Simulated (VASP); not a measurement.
Wanted: the native input for a VASP 6.6.1 run.

* Task: single point
* Functional: LDA
* Potentials or basis: VASP PAW LDA potentials, release 64 (Te, W_sv, S, Ti_sv)
* Cutoff: 400 eV
* k mesh: 12 × 12 × 1
* Occupations: gaussian, width 0.04 eV
* Spin: no spin polarisation
* Dipole correction: yes
* Further INCAR settings: ALGO = Normal; EDIFF = 1e-06; NBANDS = 34; NELMDL = -8

The structure of TiTe2WS2 (an interface model) lies in POSCAR:

```
TiTe2WS2
1.0
    3.3953911768      0.0000000000      0.0000000000
   -1.6976955884      2.9404950149      0.0000000000
    0.0000000000      0.0000000000     24.5000000000
Te W S Ti
2 1 2 1
Direct
    0.6666666667      0.3333333333      0.3045258622
    0.6666666667      0.3333333333      0.4546817002
    0.3333333333      0.6666666667      0.3794200620
    0.3333333333      0.6666666667      0.5795623657
    0.0000000000      0.0000000000      0.6928717450
    0.6666666667      0.3333333333      0.6366933671
```

One way to write it, as run:

INCAR

```
PREC = Accurate ; ENCUT = 400
EDIFF = 1E-6 ; ISMEAR = 0
SIGMA = 0.04 ; LREAL = False
LASPH = True ; NELM = 120
ALGO = Normal ; ISIF = 2
LWAVE = False ; LCHARG = False
LDIPOL = True ; IDIPOL = 3
DIPOL = 0.5 0.5 0.508 ; GGA = CA
NBANDS = 34 ; GGA_COMPAT = False
NELMDL = -8
```

KPOINTS

```
Automatic mesh
0
Gamma
  12 12 1
```

Potentials or basis: VASP PAW LDA potentials, release 64 (Te, W_sv, S, Ti_sv).

Launch:

```console
$ cat potpaw_LDA.64/Te/POTCAR potpaw_LDA.64/W_sv/POTCAR potpaw_LDA.64/S/POTCAR potpaw_LDA.64/Ti_sv/POTCAR > POTCAR
$ mpirun -np 1 vasp_std > vasp.out
```

Results of the run:

```json
{"Largest force": "0.071 eV/Å", "Band gap on the k mesh": "zero (bands 25 and 26 overlap by 0.08 eV)"}
```

Caveat: spin-orbit coupling is left out, which moves the levels of the heavy elements.

It took 6.2 min on 1 thread of Intel(R) Xeon(R) Processor (Emerald Rapids) (shared host), peak memory 0.31 GiB.
